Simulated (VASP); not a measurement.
Wanted: the native input for a VASP 6.6.1 run.

- Task: single point
- Functional: PBE
- Dispersion: D3(BJ)
- Potentials or basis: VASP PAW PBE potentials, release 64 (B, N)
- Cutoff: 520 eV
- k mesh: 12 × 12 × 1
- Occupations: gaussian, width 0.05 eV
- Spin: no spin polarisation
- Dipole correction: yes
- Further INCAR settings: ALGO = Normal; EDIFF = 1e-06; NBANDS = 16; NELMDL = -8

The structure of BN lies in POSCAR:

```
BN
1.0
    2.5081782805      0.0000000000      0.0000000000
   -1.2540891402      2.1721461081      0.0000000000
    0.0000000000      0.0000000000     17.5000000000
B N
2 2
Direct
    0.3333333333      0.6666666667      0.2571428571
    0.3333333333      0.6666666667      0.4274285714
    0.6666666667      0.3333333333      0.2571428571
    0.0000000000      1.0000000000      0.4274285714
```

The input as run:

INCAR

```
SYSTEM = BN
ALGO     = Normal         ! electronic algorithm
DIPOL    = 0.5 0.5 0.342
EDIFF    = 1E-6           ! SCF threshold, eV
ENCUT    = 520            ! plane-wave cutoff, eV
GGA      = PE             ! functional
GGA_COMPAT= .False.      
IDIPOL   = 3            
ISIF     = 2              ! what is computed and relaxed
ISMEAR   = 0              ! smearing method
IVDW     = 12             ! dispersion correction
LASPH    = .True.         ! aspherical terms in the spheres
LCHARG   = .False.        ! write CHGCAR
LDIPOL   = .True.       
LREAL    = .False.        ! projectors in reciprocal space
LWAVE    = .False.        ! write WAVECAR
NBANDS   = 16             ! bands
NELM     = 120            ! most SCF steps
NELMDL   = -8           
PREC     = Accurate       ! precision mode
SIGMA    = 0.05           ! smearing width, eV
```

KPOINTS

```
k-points
0
Gamma
  12 12 1
  0 0 0
```

Potentials or basis: VASP PAW PBE potentials, release 64 (B, N).

Launch:

```bash
$ cat potpaw_PBE.64/B/POTCAR potpaw_PBE.64/N/POTCAR > POTCAR
$ mpirun -np 1 vasp_std > vasp.out
```

Results of the run:

```yaml
Largest_force: 0.142 eV/Å
Band_gap_on_the_k_mesh: 3.76 eV
Dispersion_energy_per_atom: -0.114 eV
```

It used 43 s of CPU time on 1 thread of Intel Xeon 8481C (shared host).
